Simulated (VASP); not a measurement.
# H23C2NO10 in VASP: a series of runs, part 2 of 2

VASP 6.6.1. The steps go on from the part before.

### 5 Single point, PBE

The input, INCAR:

```
PREC = Accurate ; ENCUT = 520
EDIFF = 1E-6 ; ISMEAR = -1
SIGMA = 0.02 ; LREAL = Auto
LASPH = T ; NELM = 120
ALGO = Normal ; ISIF = 2
LWAVE = F ; LCHARG = F
GGA = PE ; NBANDS = 72
GGA_COMPAT = F
```

The input, KPOINTS:

```
Automatic mesh
0
Gamma
  1 1 1
```

The input, POSCAR:

```
H23C2NO10
1.0
    7.2873620000      0.0000000000      0.0000000000
    0.0000000000      7.2873620000      0.0000000000
    0.0000000000      0.0000000000      7.2873620000
O H C N
10 23 2 1
Direct
    0.6989086037      0.2279837340      0.6883423659
    0.6240941509      0.9961903910      0.3829369256
    0.6544206257      0.4765784930      0.1917566329
    0.3089320937      0.2269133879      0.2075373777
    0.1248599973      0.2759434758      0.5149737312
    0.8694778714      0.1591659643      0.1755367717
    0.7956514305      0.6649182516      0.5447375882
    0.1105063808      0.5776713165      0.0550404934
    0.4797620867      0.4599057931      0.8703286594
    0.4193835849      0.8674606806      0.0718504172
    0.7996995346      0.2848218601      0.6275796372
    0.6280461983      0.1568331586      0.5975001654
    0.7300309769      1.0456595953      0.3062836730
    0.6520192080      0.8880305383      0.4524819818
    0.5855891336      0.4603586318      0.0738401633
    0.5949340790      0.4068962129      0.2866332151
    0.2397849867      0.3279513218      0.1440164493
    0.3530358448      0.1358790739      0.1080775183
    0.2036813870      0.2148514099      0.4266290051
    0.0831988311      0.1657389876      0.5781790448
    0.8048865968      0.2763414251      0.1455121895
    0.9839911891      0.2019111991      0.2268447759
    0.9048816293      0.7361237166      0.5634000342
    0.8460125900      0.5640587088      0.4613191989
    0.2080313836      0.6696387527      0.0784097181
    0.0097977842      0.6351132275     -0.0049812264
    0.3612967216      0.4048104101      0.8487159002
    0.5643194341      0.3883435460      0.7927560069
    0.4883248561      0.8266914694     -0.0367073846
    0.5073578066      0.9120996048      0.1620064984
    0.3776538067      0.7029292630      0.3230249849
    0.4935119183      0.6650554755      0.5352554189
    0.2977209037      0.5322913834      0.4896147605
    0.3559312684      0.6676627290      0.4712679293
    0.2323062859      0.7865260433      0.5709336245
    0.1233642572      0.8760234499      0.6437857760
```

Potentials or basis: VASP PAW PBE potentials, release 64 (O, H, C, N).

Started as:

```sh
> cat potpaw_PBE.64/O/POTCAR potpaw_PBE.64/H/POTCAR potpaw_PBE.64/C/POTCAR potpaw_PBE.64/N/POTCAR > POTCAR
> mpirun -np 1 vasp_gam > vasp.out
```

OUTCAR:

```text
PREC = Accurate
   ENCUT = 520
   EDIFF = 1E-6
   ISMEAR = -1
   LREAL = Auto
   LASPH = T
   NELM = 120
   ISIF = 2
   GGA = PE

 ion  position               nearest neighbor table
   1  0.699  0.228  0.688-  11 0.95  12 0.99
   2  0.624  0.996  0.383-  14 0.96  13 1.02
   3  0.654  0.477  0.192-  16 0.96  15 1.00
   4  0.309  0.227  0.208-  17 1.01  18 1.03
   5  0.125  0.276  0.515-  19 0.97  20 0.97
   6  0.869  0.159  0.176-  22 0.97  21 1.00
   7  0.796  0.665  0.545-  23 0.96  24 1.02
   8  0.111  0.578  0.055-  26 0.95  25 0.99
   9  0.480  0.460  0.870-  27 0.97  28 0.99
  10  0.419  0.867  0.072-  30 0.97  29 0.98
  11  0.800  0.285  0.628-   1 0.95
  12  0.628  0.157  0.598-   1 0.99
  13  0.730  0.046  0.306-   2 1.02
  14  0.652  0.888  0.452-   2 0.96
  15  0.586  0.460  0.074-   3 1.00
  16  0.595  0.407  0.287-   3 0.96
[... 15 lines left out ...]
  32  0.494  0.665  0.535-  34 1.11
  33  0.298  0.532  0.490-  34 1.08
  34  0.356  0.668  0.471-  33 1.08  32 1.11  31 1.12  35 1.45
  35  0.232  0.787  0.571-  36 1.16  34 1.45
  36  0.123  0.876  0.644-  35 1.16

  LATTYP: Found a simple cubic cell.
 ALAT       =     7.2873620000

  Lattice vectors:

 A1 = (   7.2873620000,   0.0000000000,   0.0000000000)
 A2 = (   0.0000000000,   7.2873620000,   0.0000000000)
 A3 = (   0.0000000000,   0.0000000000,   7.2873620000)

Analysis of symmetry for initial positions (statically):
=====================================================================
 Subroutine PRICEL returns:
 Original cell was already a primitive cell.

 Routine SETGRP: Setting up the symmetry group for a
 simple cubic supercell.

 Subroutine GETGRP returns: Found  1 space group operations
 (whereof  1 operations were pure point group operations)
 out of a pool of 48 trial point group operations.

[... 178 lines left out ...]
     AMIX_MAG =   1.60;   BMIX_MAG =  1.00
  volume/ion in A,a.u.               =      10.75        72.54
  Fermi-wavevector in a.u.,A,eV,Ry     =   1.028636  1.943839 14.396206  1.058091
  Thomas-Fermi vector in A             =   2.162642
   LORBIT       =      0    0 simple, 1 ext, 2 COOP (PROOUT), +10 PAW based schemes
   GGA     = PE    functional components
   LHFCALC =     F    Hartree Fock is set to
   AEXX    =    0.0000 exact exchange contribution
   IVDW    =     0    specifies the selected vdW correction
   LEPSILON=     F    determine dielectric tensor
   LRPA    =     F    only Hartree local field effects (RPA)
 non-spin polarized calculation
  energy-cutoff  :      520.00
  volume of cell :      387.00
 maximum number of plane-waves:      5198
 NGX is ok and might be reduce to    54

 number of electron      96.0000024 magnetization

 Free energy of the ion-electron system (eV)
  ---------------------------------------------------
  ext. energy  EPLUGINS =         0.00000000
  ---------------------------------------------------
  free energy    TOTEN  =      -182.20592522 eV

  energy without entropy =     -182.20592522  energy(sigma->0) =     -182.20592522

 E-fermi :  -3.2138     XC(G=0):  -6.6908

 val. band max:       -3.7489656793   @ k =   0.0000   0.0000   0.0000
 cond. band min:       1.0279334108   @ k =   0.0000   0.0000   0.0000
 fundamental gap:      4.7768990901
 Fermi energy:        -3.2137540097

 k-point     1 :       0.0000    0.0000    0.0000
  band No.  band energies     occupation
      1     -22.5762      2.00000
      2     -22.4014      2.00000
      3     -22.2259      2.00000
      4     -22.1636      2.00000
      5     -22.1398      2.00000
      6     -22.0822      2.00000
[... 52 lines left out ...]
     59       5.7586      0.00000
     60       5.8275      0.00000
 [bands above 60 left out]

------------------------ aborting loop because EDIFF is reached ----------------------------------------

  FORCE on cell =-STRESS in cart. coord.  units (eV):
  Direction    XX          YY          ZZ          XY          YZ          ZX
  --------------------------------------------------------------------------------------
  -------------------------------------------------------------------------------------
  Total        4.3397425     -0.3078253     -0.1940906      1.2853855     -1.7052197      0.3096216
  in kB       17.9665011     -1.2743944     -0.8035338      5.3214864     -7.0595966      1.2818310
  external PRESSURE =       5.2961910 kB  Pullay stress =       0.0000000 kB

 VOLUME and BASIS-vectors are now :
 -----------------------------------------------------------------------------
  energy-cutoff  :      520.00
  volume of cell :      387.00
      direct lattice vectors                 reciprocal lattice vectors
     7.287362000  0.000000000  0.000000000     0.137223868  0.000000000  0.000000000
     0.000000000  7.287362000  0.000000000     0.000000000  0.137223868  0.000000000
     0.000000000  0.000000000  7.287362000     0.000000000  0.000000000  0.137223868

 POSITION                                       TOTAL-FORCE (eV/Angst)
 -----------------------------------------------------------------------------------
      5.09320      1.66140      5.01620        -1.141345     -0.272854      0.801910
      4.54800      7.25960      2.79060        -0.783643      1.180995     -0.700002
      4.76900      3.47300      1.39740         0.894175      0.235929     -0.462982
      2.25130      1.65360      1.51240         0.053804     -0.305667     -1.894191
      0.90990      2.01090      3.75280        -0.509775     -0.133545      0.609298
      6.33620      1.15990      1.27920        -0.508050      0.236643     -0.459141
[... 28 lines left out ...]
      1.69290      5.73170      4.16060         1.220977     -0.616528     -1.264896
      0.89900      6.38390      4.69150        -0.916607      0.803167      0.658870
 -----------------------------------------------------------------------------------
    total drift:                               -0.008092     -0.015159      0.014694

  FREE ENERGIE OF THE ION-ELECTRON SYSTEM (eV)
  ---------------------------------------------------
  free  energy   TOTEN  =      -182.2059252243 eV

  energy  without entropy=     -182.2059252243  energy(sigma->0) =     -182.20592522
```

OSZICAR:

```text
N       E                     dE             d eps       ncg     rms          rms(c)
DAV:   1     0.749780793130E+03    0.74978E+03   -0.51359E+04   152   0.122E+03
DAV:   2    -0.118854704705E+03   -0.86864E+03   -0.81605E+03   184   0.298E+02
DAV:   3    -0.199691662968E+03   -0.80837E+02   -0.80239E+02   176   0.972E+01
DAV:   4    -0.201052402964E+03   -0.13607E+01   -0.13568E+01   176   0.141E+01
DAV:   5    -0.201076253769E+03   -0.23851E-01   -0.23833E-01   184   0.179E+00    0.262E+01
DAV:   6    -0.183174491278E+03    0.17902E+02   -0.56367E+01   168   0.265E+01    0.107E+01
DAV:   7    -0.182472477277E+03    0.70201E+00   -0.23774E+00   168   0.559E+00    0.659E+00
DAV:   8    -0.182201846733E+03    0.27063E+00   -0.75765E-01   176   0.377E+00    0.125E+00
DAV:   9    -0.182199706159E+03    0.21406E-02   -0.67804E-02   168   0.117E+00    0.502E-01
DAV:  10    -0.182204293570E+03   -0.45874E-02   -0.28113E-02   176   0.704E-01    0.271E-01
DAV:  11    -0.182205430990E+03   -0.11374E-02   -0.54145E-03   160   0.346E-01    0.121E-01
DAV:  12    -0.182205925500E+03   -0.49451E-03   -0.10073E-03   160   0.149E-01    0.505E-02
DAV:  13    -0.182205935637E+03   -0.10137E-04   -0.17433E-04   168   0.743E-02    0.156E-02
DAV:  14    -0.182205930532E+03    0.51047E-05   -0.43131E-05   168   0.287E-02    0.122E-02
DAV:  15    -0.182205926358E+03    0.41739E-05   -0.16228E-05   168   0.237E-02    0.600E-03
DAV:  16    -0.182205925201E+03    0.11569E-05   -0.31388E-06   160   0.105E-02    0.337E-03
DAV:  17    -0.182205925224E+03   -0.23153E-07   -0.25547E-06   160   0.783E-03
   1 F= -.18220593E+03 E0= -.18220593E+03  d E =-.265188E-11
```

Run time: 60 s. Hardware: 1 thread of Intel Xeon 8481C, shared host; peak memory 0.37 GiB.

What came out:

* Free energy: -182.2059 eV
* Pressure: 0.5 GPa
* Largest force: 2.365 eV/Å
* Band gap on the k mesh: 4.78 eV

Forces in eV/Å, atoms in the order of the input:
```
O   -1.141 -0.273  0.802
O   -0.784  1.181 -0.700
O    0.894  0.236 -0.463
O    0.054 -0.306 -1.894
O   -0.510 -0.134  0.609
O   -0.508  0.237 -0.459
O    0.037 -1.990 -1.277
O    1.488 -0.633  0.837
O    0.079  0.472  0.139
O   -0.443 -0.044 -0.995
H    0.779  0.283 -0.659
H    0.526 -0.004 -0.345
H    0.062 -0.360  0.545
H    0.911 -0.863  0.021
H   -0.361  0.008  0.351
H   -0.653 -0.356  0.037
H    0.605 -0.757  0.273
H   -0.874  1.145  1.423
H    0.696  0.258 -0.943
H   -0.269 -0.128  0.647
H    0.031 -0.207  0.196
H    0.467 -0.092  0.317
H    0.853  0.835  0.528
H   -0.959  1.368  0.850
H   -0.643 -0.087 -0.417
H   -0.627  0.647 -0.417
H   -0.481  0.026  0.043
H    0.398 -0.401 -0.305
H   -0.152  0.080  0.505
H    0.590 -0.009  0.642
H   -0.459 -0.059  0.812
H   -0.176  0.036  0.058
H   -0.164 -0.757 -0.218
C    0.429  0.459  0.064
C    1.221 -0.617 -1.265
N   -0.917  0.803  0.659
```

Caveat: the k points lie up to 0.86 Å⁻¹ apart.

### 6 Summary

```csv
cell,gap on the mesh (eV),pressure (GPa),largest force (eV/Å)
"as given, atomic positions A",4.53,0.6,2.54
"as given, atomic positions B",4.46,0.4,3.25
"as given, atomic positions C",4.52,1.9,2.90
"as given, atomic positions D",4.78,0.5,2.36
```

Alike in all rows: task single point; level PBE; potentials or basis VASP PAW PBE potentials, release 64 (O, H, C, N); no spin polarisation; k mesh 1 × 1 × 1; cutoff (eV) 520; smearing fermi-dirac 0.02 eV.

Caveats: all runs use coarse meshes; the atoms stand as in a frame of molecular dynamics (at least some runs).

Absolute energies hang on the potentials; compare differences alone.
